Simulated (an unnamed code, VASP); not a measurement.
# SrCl2 in VASP and in the unnamed code

The input POSCAR:

```
SrCl2
1.0
    0.0000000000      3.4883500000      3.4883500000
    3.4883500000      0.0000000000      3.4883500000
    3.4883500000      3.4883500000      0.0000000000
Sr Cl
1 2
Direct
    0.0000000000      0.0000000000      0.0000000000
    0.7500000000      0.7500000000      0.7500000000
    0.2500000000      0.2500000000      0.2500000000
```

INCAR.step1

```
SYSTEM = SrCl2
PREC = Accurate ; ENCUT = 550
ISMEAR = -1 ; SIGMA = 0.05
LREAL = .False. ; LASPH = .True.
NELM = 120 ; NBANDS = 19
GGA = PE ; ALGO = Normal
EDIFF = 1E-5 ; LWAVE = .True.
LCHARG = .False. ; GGA_COMPAT = .False.
```

File INCAR.step2:

```
SYSTEM = SrCl2
PREC = Accurate ; ENCUT = 550
EDIFF = 1E-6 ; ISMEAR = -1
SIGMA = 0.05 ; LREAL = .False.
LASPH = .True. ; NELM = 120
ALGO = Normal ; ISIF = 2
LWAVE = .False. ; LCHARG = .False.
METAGGA = R2SCAN ; LMIXTAU = .True.
NBANDS = 19 ; ISTART = 1
GGA_COMPAT = .False.
```

KPOINTS

```
Automatic mesh
0
Gamma
  7 7 7
  0 0 0
```

The input input.yaml:

```yaml
crystal:
  lattice:
    - [0.0, 3.48835, 3.48835]
    - [3.48835, 0.0, 3.48835]
    - [3.48835, 3.48835, 0.0]
  atoms:
    - { symbol: Sr, position: [0.0, 0.0, 0.0] }
    - { symbol: Cl, position: [0.75, 0.75, 0.75] }
    - { symbol: Cl, position: [0.25, 0.25, 0.25] }
kpoints:
  mp_grid: { grid: [7, 7, 7] }
  band_path:
    path:
      - [0.0, 0.0, 0.0]
      - [0.5, 0.0, 0.5]
      - [0.5, 0.25, 0.75]
      - [0.375, 0.375, 0.75]
      - [0.0, 0.0, 0.0]
      - [0.5, 0.5, 0.5]
      - [0.625, 0.25, 0.625]
      - [0.5, 0.25, 0.75]
    npoints: 6
scf:
  occupations: { method: fermi_dirac, width: 0.05 }
hamiltonian:
  xc: r2scan
  pseudopotentials: { kind: all_electron, lapw: { basis_error: 0.002 } }
output:
  forces: true
  stress: true
  eigenvalues: true
```

Alike in both runs: functional r2SCAN; k mesh 7 × 7 × 7; occupations fermi-dirac, width 0.05 eV; no spin polarisation.

```csv
,VASP,unnamed code
version,VASP 6.6.1,unnamed code
potentials or method,"VASP PAW PBE potentials, release 64 (Sr_sv, Cl), cutoff 550 eV","all-electron LAPW, scalar-relativistic"
task,single point,band structure
```

|  | VASP | unnamed code | unnamed code less VASP |
| --- | --- | --- | --- |
| gap on the k mesh at the Fermi level (eV) | 6.00 | 6.00 | -0.001 |
| least direct gap on the mesh (eV) | 6.19 | 6.20 | 0.000 |
| pressure (GPa) | 0.4 | 0.3 | -0.08 |

VASP's potentials were made for PBE, not for r2SCAN. The unnamed code ran all-electron here, and VASP with PAW potentials.

Cost of the runs:

|  | VASP | unnamed code |
| --- | --- | --- |
| wall time | not given | 5.9 s |
| run on | 1 core | 2 threads |
| processor | AMD EPYC 7R43 (Zen 3) | Arm Neoverse V2 |
| launch command | `mpirun -np 1 vasp_std > vasp.out` | `dft run input.yaml --threads 2 --pin off --max-ram 6144MiB --backend cpu --events-out ev --progress --plain --runs-dir out` |

Each run was timed once on a host shared with other jobs, which can slow it. A run may also have computed things that aren't shown. The unnamed code was a development build.
